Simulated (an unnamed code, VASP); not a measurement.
**SnO: VASP beside the unnamed code**

File INCAR:

```
  PREC = Accurate
  ENCUT = 520
  EDIFF = 1E-6
  ISMEAR = 0
  SIGMA = 0.05
  LREAL = False
  LASPH = True
  NELM = 100
  ALGO = Normal
  ISIF = 2
  LWAVE = False
  LCHARG = True
  GGA = PE
  LELF = True
  LVHAR = True
  NBANDS = 28
```

Contents of KPOINTS:

```
regular mesh
0
Gamma
  10 10 8
```

Contents of POSCAR:

```
SnO
1.0
    4.0218442651      0.0000000000      0.0000000000
    0.0000000000      4.0218442651      0.0000000000
    0.0000000000      0.0000000000      5.0719346970
Sn O
2 2
Direct
   -0.0323234793      0.5000000000      0.2284856918
    0.5323234793      0.0000000000      0.7715143082
    0.0034824310      0.0000000000      0.0000000000
    0.4965175690      0.5000000000      0.0000000000
```

Input for the unnamed code:

```yaml
crystal:
  lattice:
    - [4.0218442651, 0.0, 0.0]
    - [0.0, 4.0218442651, 0.0]
    - [0.0, 0.0, 5.071934697]
  atoms:
    - { symbol: Sn, position: [-0.0323234793, 0.5, 0.2284856918] }
    - { symbol: Sn, position: [0.5323234793, 0.0, 0.7715143082] }
    - { symbol: O, position: [0.003482431, 0.0, 0.0] }
    - { symbol: O, position: [0.496517569, 0.5, 0.0] }
basis:
  ecutwfc: 520.0
kpoints:
  mp_grid: { grid: [10, 10, 8] }
hamiltonian:
  xc: pbe
  pseudopotentials: { kind: paw, paw: { folder: soft_1 } }
scf:
  occupations: { method: gaussian, width: 0.05 }
output:
  forces: true
  stress: true
  eigenvalues: true
```

Change from the starting cell: mode 4 frozen in at -0.125 Å, equal normal strain along x and y +0.0400.

Alike in both runs: task single point; functional PBE; k mesh 10 × 10 × 8; occupations gaussian, width 0.05 eV; no spin polarisation.

```csv
,VASP,unnamed code
version,VASP 6.6.1,unnamed code
potentials or method,"VASP PAW PBE potentials, release 64 (Sn_d, O)","scalar-relativistic, plane waves, PAW"
plane-wave cutoff (eV),520,520
valence electrons in the cell,40,40
```

|  | VASP | unnamed code | unnamed code less VASP |
| --- | --- | --- | --- |
| gap on the k mesh at the Fermi level (eV) | 0.87 | 0.87 | -0.002 |
| least direct gap on the mesh (eV) | 1.84 | 1.87 | +0.029 |
| pressure (GPa) | -5.1 | -5.2 | -0.15 |
| traceless stress, the component that is largest in VASP (GPa) | 2.35 | 2.36 | +0.006 |
| rms of the force components (eV/Å) | 0.292 | 0.313 | +0.0206 |

Atom by atom the forces differ by 0.031 eV/Å (rms over components). The functional is the same, so the differences come from potentials, cutoffs and numerics.

Time and hardware:

- unnamed code: 34 s of wall time on 1 thread of an Intel Xeon Platinum 8259CL (Skylake/Cascade Lake), started by `dft run input.yaml --threads 1 --pin off --max-ram 2048MiB --backend cpu --events-out ev --progress --plain --runs-dir out`.

Each run was timed once on a shared host, so it is rough. A run may also have computed things that aren't shown. The unnamed code was a development build. These times show the scale of the cost.
